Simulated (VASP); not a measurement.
Wanted: the native input for a VASP 6.6.1 run.

```
Task                   : single point
Functional             : PBEsol
Potentials or basis    : VASP PAW PBE potentials, release 64 (Hf_pv, N)
Cutoff                 : 600 eV
k mesh                 : 24 × 24 × 24
Occupations            : gaussian, width 0.1 eV
Spin                   : no spin polarisation
Dipole correction      : no
Further INCAR settings : ALGO = Normal; EDIFF = 1e-06; NBANDS = 14
```

The structure of HfN lies in POSCAR:

```
HfN
1.0
    0.0000000000      2.2507733547      2.2507733547
    2.2507733547      0.0000000000      2.2507733547
    2.2507733547      2.2507733547      0.0000000000
Hf N
1 1
Direct
    0.0000000000      0.0000000000      0.0000000000
    0.5000000000      0.5000000000      0.5000000000
```

The input as run:

INCAR

```
PREC = Accurate
ENCUT = 600
EDIFF = 1E-6
ISMEAR = 0
SIGMA = 0.1
LREAL = False
LASPH = True
NELM = 120
ALGO = Normal
ISIF = 2
LWAVE = False
LCHARG = False
GGA = PS
NBANDS = 14
GGA_COMPAT = False
```

KPOINTS

```
regular mesh
0
Gamma
  24 24 24
```

Potentials or basis: VASP PAW PBE potentials, release 64 (Hf_pv, N).

Launch:

```sh
$ cat potpaw_PBE.64/Hf_pv/POTCAR potpaw_PBE.64/N/POTCAR > POTCAR
$ mpirun -np 1 vasp_std > vasp.out
```

Results of the run:

| Property | Result |
| --- | --- |
| Pressure | -2.3 GPa |
| Band gap on the k mesh | zero (an odd number of electrons rules out a gap without spin polarisation) |

Caveat: the PAW data sets were made with another functional, which shifts forces and pressure a little; spin-orbit coupling is left out, which moves the levels of the heavy elements; an odd number of electrons without spin polarisation forces a metal; a magnetic or distorted state may lie lower.

Run time: 2.7 min on 1 thread of Intel Xeon 8481C, on a shared host, peak memory 0.3 GiB.
